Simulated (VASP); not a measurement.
The system is K2S.

```
CELL_PARAMETERS angstrom
0.00000 3.70694 3.70694
3.70694 0.00000 3.70694
3.70694 3.70694 0.00000
ATOMIC_POSITIONS crystal
K 0.25000 0.25000 0.25000
K 0.75000 0.75000 0.75000
S 0.00000 0.00000 0.00000
```

Base run:

```yaml
Program: VASP 6.6.1
Functional: LDA
Potentials_or_basis: VASP PAW LDA potentials, release 64 (K_sv, S)
Cutoff: 500 eV
k_mesh: 6 × 6 × 6
Occupations: fermi-dirac, width 0.05 eV
Spin: no spin polarisation
```

Its results: band gap on the k mesh 2.10 eV (least direct gap 2.31 eV); pressure -1.7 GPa.

**Question.** The run is repeated on the same cell with these changes: functional from LDA to r2SCAN; potentials or basis from VASP PAW LDA potentials, release 64 (K_sv, S) to VASP PAW PBE potentials, release 64 (K_sv, S); cutoff from 500 eV to 550 eV. What comes out?

**Answer.** Band gap on the k mesh 2.75 eV (least direct gap 2.94 eV); pressure 0.0 GPa.

Caveats: the PAW data sets were made with another functional, which shifts forces and pressure a little (at least some runs).

A k mesh can miss the band edges.

Wall time of the runs with 3 atoms in the input: LDA single point, 33 s; r2SCAN single point, 1.9 min. They ran on one MPI rank of Intel Xeon Platinum 8375C (Ice Lake). Launch command: `mpirun -np 1 vasp_std > vasp.out`. This isn't a like-for-like benchmark. The hosts were shared with other jobs.
